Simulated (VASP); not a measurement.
A run of VASP 6.6.1 is set up as follows.

The input INCAR:

```
ALGO = Normal ; EDIFF = 1E-6
ENCUT = 500 ; GGA = PS
GGA_COMPAT = F ; ISIF = 2
ISMEAR = 0 ; LASPH = T
LCHARG = T ; LELF = T
LMAXMIX = 6 ; LREAL = F
LVHAR = T ; LWAVE = F
NBANDS = 15 ; NELM = 200
PREC = Accurate ; SIGMA = 0.05
```

KPOINTS

```
k-points
0
Gamma
  4 4 4
```

File POSCAR:

```
AcSb
1.0
    4.2216159974      0.0000000000      0.0000000000
    0.0000000000      4.2216159974      0.0000000000
    0.0000000000      0.0000000000      4.2216159974
Ac Sb
1 1
Direct
    0.0000000000      0.0000000000      0.0000000000
    0.5000000000      0.5000000000      0.5000000000
```

Potentials or basis: VASP PAW PBE potentials, release 64 (Ac, Sb).

The run is started by

```sh
$ cat potpaw_PBE.64/Ac/POTCAR potpaw_PBE.64/Sb/POTCAR > POTCAR
$ mpirun -np 1 vasp_std > vasp.out
```

**Question.** Predict the band gap on the k mesh.

**Answer.** Zero (bands 8 and 9 overlap by 0.33 eV).

**Question.** Estimate the pressure.

**Answer.** -5.9 GPa.

Caveat: the k points lie up to 0.37 Å⁻¹ apart; the PAW data sets were made with another functional, which shifts forces and pressure a little; spin-orbit coupling is left out, which moves the levels of the heavy elements.

Run time: the PBEsol single point behind this (2 atoms in its input) needed 9 s on one MPI rank of Intel Xeon Platinum 8559C (Emerald Rapids). The host was shared, so the time is rough.
